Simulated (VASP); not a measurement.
# ScCu (Pm-3m) in VASP: further runs

ScCu is run at these levels: LDA; tasks: vibrations by perturbation theory.

All numbers are computed with VASP 6.6.1; they aren't measurements. Logs are shortened: lines on timing, memory, paths and dates and some standing lists are left out, and cuts for length are marked.

**1. The cell of the first run**

Symmetry: Pm-3m, No. 221, cubic system. The conventional cell has a = 3.115 Å, b = 3.115 Å, c = 3.115 Å, α = 90.00°, β = 90.00°, γ = 90.00°. Sc (site symmetry m-3m) has 8 Cu at 2.70 Å and 6 Sc at 3.12 Å within 3.6 Å. Cu (site symmetry m-3m) has 8 Sc at 2.70 Å and 6 Cu at 3.12 Å within 3.6 Å.

**2. Vibrations by perturbation theory, LDA**

File INCAR:

```
SYSTEM = ScCu
ALGO = Fast
EDIFF = 1E-8
ENCUT = 520
IBRION = 8
ISIF = 2
ISMEAR = -1
LASPH = .True.
LCHARG = .False.
LREAL = .False.
LWAVE = .False.
NBANDS = 18
NELM = 100
NSW = 1
PREC = Accurate
SIGMA = 0.15
```

File KPOINTS:

```
k-points
0
Gamma
  14 14 14
  0 0 0
```

File POSCAR:

```
ScCu
1.0
    3.1153049604      0.0000000000      0.0000000000
    0.0000000000      3.1153049604      0.0000000000
    0.0000000000      0.0000000000      3.1153049604
Sc Cu
1 1
Direct
    0.5000000000      0.5000000000      0.5000000000
    0.0000000000      0.0000000000      0.0000000000
```

Potentials or basis: VASP PAW LDA potentials, release 64 (Sc_sv, Cu).

Run with:

```bash
cat potpaw_LDA.64/Sc_sv/POTCAR potpaw_LDA.64/Cu/POTCAR > POTCAR
mpirun -np 1 vasp_std > vasp.out
```

OUTCAR:

```text
SYSTEM = ScCu
   EDIFF = 1E-8
   ENCUT = 520
   IBRION = 8
   ISIF = 2
   ISMEAR = -1
   LASPH = .True.
   LREAL = .False.
   NELM = 100
   NSW = 1
   PREC = Accurate

 ion  position               nearest neighbor table
   1  0.500  0.500  0.500-   2 2.70   2 2.70   2 2.70   2 2.70   2 2.70   2 2.70   2 2.70   2 2.70

   2  0.000  0.000  0.000-   1 2.70   1 2.70   1 2.70   1 2.70   1 2.70   1 2.70   1 2.70   1 2.70

  LATTYP: Found a simple cubic cell.
 ALAT       =     3.1153049604

  Lattice vectors:

 A1 = (   3.1153049604,   0.0000000000,   0.0000000000)
 A2 = (   0.0000000000,   3.1153049604,   0.0000000000)
 A3 = (   0.0000000000,   0.0000000000,   3.1153049604)

Analysis of symmetry for initial positions (statically):
=====================================================================
 Subroutine PRICEL returns:
 Original cell was already a primitive cell.

 Routine SETGRP: Setting up the symmetry group for a
 simple cubic supercell.

 Subroutine GETGRP returns: Found 48 space group operations
 (whereof 48 operations were pure point group operations)
 out of a pool of 48 trial point group operations.

The static configuration has the point symmetry O_h .

Analysis of symmetry for dynamics (positions and initial velocities):
=====================================================================
 Subroutine PRICEL returns:
 Original cell was already a primitive cell.

 Routine SETGRP: Setting up the symmetry group for a
 simple cubic supercell.

 Subroutine GETGRP returns: Found 48 space group operations
 (whereof 48 operations were pure point group operations)
 out of a pool of 48 trial point group operations.

The dynamic configuration has the point symmetry O_h .

 Subroutine INISYM returns: Found 48 space group operations
 (whereof 48 operations are pure point group operations),
 and found     1 'primitive' translations

----------------------------------------------------------------------------------------

                                     Primitive cell

  volume of cell :      30.2344

  direct lattice vectors                    reciprocal lattice vectors
     3.115304960  0.000000000  0.000000000     0.320995862  0.000000000  0.000000000
     0.000000000  3.115304960  0.000000000     0.000000000  0.320995862  0.000000000
     0.000000000  0.000000000  3.115304960     0.000000000  0.000000000  0.320995862

  length of vectors
     3.115304960  3.115304960  3.115304960     0.320995862  0.320995862  0.320995862

  position of ions in fractional coordinates (direct lattice)
     0.500000000  0.500000000  0.500000000
     0.000000000  0.000000000  0.000000000

  ion indices of the primitive-cell ions
   primitive index   ion index
                 1           1
                 2           2

----------------------------------------------------------------------------------------

 KPOINTS: k-points

Automatic generation of k-mesh.
 Grid dimensions read from file:
 generate k-points for:   14   14   14

 Generating k-lattice:

  Cartesian coordinates                     Fractional coordinates (reciprocal lattice)
     0.022928276  0.000000000  0.000000000     0.071428571  0.000000000  0.000000000
[... 77 lines left out ...]
   IMIX   =      4    mixing-type and parameters
     AMIX     =   0.40;   BMIX     =  1.00
     AMIX_MAG =   1.60;   BMIX_MAG =  1.00
  volume/ion in A,a.u.               =      15.12       102.02
  Fermi-wavevector in a.u.,A,eV,Ry     =   1.472477  2.782578 29.499992  2.168188
  Thomas-Fermi vector in A             =   2.587487
   LORBIT       =      0    0 simple, 1 ext, 2 COOP (PROOUT), +10 PAW based schemes
   GGA     = CA    functional components
   LHFCALC =     F    Hartree Fock is set to
   AEXX    =    0.0000 exact exchange contribution
   IVDW    =     0    specifies the selected vdW correction
   LEPSILON=     F    determine dielectric tensor
   LRPA    =     F    only Hartree local field effects (RPA)
 non-spin polarized calculation
 RMM-DIIS sequential band-by-band and
  energy-cutoff  :      520.00
  volume of cell :       30.23
 maximum number of plane-waves:       840
 NGX is ok and might be reduce to    24

--------------------------------------- Ionic step        1  -------------------------------------------

 number of electron      21.9999988 magnetization

 Free energy of the ion-electron system (eV)
  ---------------------------------------------------
  ext. energy  EPLUGINS =         0.00000000
  ---------------------------------------------------
  free energy    TOTEN  =       -11.98312174 eV

  energy without entropy =      -11.86836409  energy(sigma->0) =      -11.92574292

 E-fermi :   6.4270     XC(G=0): -12.0943

 val. band max:        6.4066071019   @ k =   0.2857   0.1429   0.0714
 cond. band min:       6.4294221535   @ k =   0.2857   0.2143   0.0000
 fundamental gap:      0.0228150516
 Fermi energy:         6.4269531572

 k-point     1 :       0.0000    0.0000    0.0000
  band No.  band energies     occupation
      1     -42.2743      2.00000
      2     -21.1052      2.00000
      3     -21.1052      2.00000
      4     -21.1052      2.00000
      5      -1.1254      2.00000
      6       2.0070      2.00000
[... 481 lines left out ...]
      5       1.3647      2.00000
      6       2.3697      2.00000
[... 10 lines left out ...]
     17      14.9621      0.00000
     18      18.5502      0.00000

 [... further k-points ...]

------------------------ aborting loop because EDIFF is reached ----------------------------------------

  FORCE on cell =-STRESS in cart. coord.  units (eV):
  Direction    XX          YY          ZZ          XY          YZ          ZX
  --------------------------------------------------------------------------------------
  -------------------------------------------------------------------------------------
  Total        1.2487080      1.2487080      1.2487080      0.0000000      0.0000000      0.0000000
  in kB       66.1713169     66.1713169     66.1713169      0.0000000      0.0000000      0.0000000
  external PRESSURE =      66.1713169 kB  Pullay stress =       0.0000000 kB

 VOLUME and BASIS-vectors are now :
 -----------------------------------------------------------------------------
  energy-cutoff  :      520.00
  volume of cell :       30.23
      direct lattice vectors                 reciprocal lattice vectors
     3.115304960  0.000000000  0.000000000     0.320995862  0.000000000  0.000000000
     0.000000000  3.115304960  0.000000000     0.000000000  0.320995862  0.000000000
     0.000000000  0.000000000  3.115304960     0.000000000  0.000000000  0.320995862

 POSITION                                       TOTAL-FORCE (eV/Angst)
 -----------------------------------------------------------------------------------
      1.55765      1.55765      1.55765         0.000000      0.000000      0.000000
      0.00000      0.00000      0.00000         0.000000      0.000000      0.000000
 -----------------------------------------------------------------------------------
    total drift:                                0.000000      0.000000     -0.000000

  FREE ENERGIE OF THE ION-ELECTRON SYSTEM (eV)
  ---------------------------------------------------
  free  energy   TOTEN  =       -11.9831217428 eV

  energy  without entropy=      -11.8683640942  energy(sigma->0) =      -11.92574292

[... ionic steps 2 to 3 ...]

--------------------------------------- Ionic step        4  -------------------------------------------

------------------------ aborting loop because EDIFF is reached ----------------------------------------

[... ionic steps 5 to 6 ...]

--------------------------------------- Ionic step        7  -------------------------------------------

 Free energy of the ion-electron system (eV)
  ---------------------------------------------------
  ---------------------------------------------------
  free energy    TOTEN  =        -0.24035601 eV

  energy without entropy =       -0.24035598

------------------------ aborting loop because EDIFF is reached ----------------------------------------

 INTERNAL STRAIN TENSOR  FOR ION    2  DIRECTION 1   (eV/Angst):
 -----------------------------------------------------------------------------
     0.03951 -0.00000  0.00000
    -0.00000 -0.01641  0.00000
    -0.00000  0.00000 -0.01641

 INTERNAL STRAIN TENSOR FOR ION    2 for displacements in x,y,z  (eV/Angst):
          X           Y           Z          XY          YZ          ZX
  --------------------------------------------------------------------------------
  x     0.00000     0.00000     0.00000     0.00000     0.00000     0.00000
  y     0.00000     0.00000     0.00000     0.00000     0.00000     0.00000
  z     0.00000     0.00000     0.00000     0.00000     0.00000     0.00000

 SECOND DERIVATIVES (NOT SYMMETRIZED)
 ------------------------------------
               1X          1Y          1Z          2X          2Y          2Z
  1X    -4.673334    0.000000   -0.000000    4.673334   -0.000000    0.000000
  1Y     0.000000   -4.673334   -0.000000   -0.000000    4.673334    0.000000
  1Z     0.000000    0.000000   -4.673334   -0.000000   -0.000000    4.673334
  2X     4.701602    0.000000   -0.000000   -4.701602   -0.000000    0.000000
  2Y     0.000000    4.701602   -0.000000   -0.000000   -4.701602    0.000000
  2Z     0.000000    0.000000    4.701602    0.000000   -0.000000   -4.701602

 Eigenvectors and eigenvalues of the dynamical matrix
 ----------------------------------------------------

   1 f  =    6.594610 THz    41.435155 2PiTHz  219.972502 cm-1    27.273102 meV
             X         Y         Z           dx          dy          dz
      1.557652  1.557652  1.557652    -0.000000    0.764331   -0.000000
      0.000000  0.000000  0.000000     0.000000   -0.644824   -0.000000
[... 21 lines left out ...]
   6 f/i=    0.009800 THz     0.061577 2PiTHz    0.326900 cm-1     0.040530 meV
             X         Y         Z           dx          dy          dz
      1.557652  1.557652  1.557652     0.643788    0.019951   -0.030598
      0.000000  0.000000  0.000000     0.763104    0.023648   -0.036269

--------------------------------------------------------------------------------------------------------

 ELASTIC MODULI CONTR FROM IONIC RELAXATION (kBar)
 Direction    XX          YY          ZZ          XY          YZ          ZX
 --------------------------------------------------------------------------------
 XX           0.0000      0.0000      0.0000      0.0000      0.0000      0.0000
 YY           0.0000      0.0000      0.0000      0.0000      0.0000      0.0000
 ZZ           0.0000      0.0000      0.0000      0.0000      0.0000      0.0000
 XY           0.0000      0.0000      0.0000      0.0000      0.0000      0.0000
 YZ           0.0000      0.0000      0.0000      0.0000      0.0000      0.0000
 ZX           0.0000      0.0000      0.0000      0.0000      0.0000      0.0000
 --------------------------------------------------------------------------------
```

Wall time 4 min (1 thread of Intel Xeon Platinum 8559C (Emerald Rapids), shared host); peak memory 0.41 GiB.

Results:

```
Highest phonon frequency at Γ : 220 cm⁻¹
```

Phonon frequencies in cm⁻¹ (negative: imaginary):
```csv
q point,frequencies
"(0.000, 0.000, 0.000)",0 0 0 220 220 220
```

Caveat: the cell stands under pressure or tension, which shifts response properties.

(Continued in part 2 of 2.)
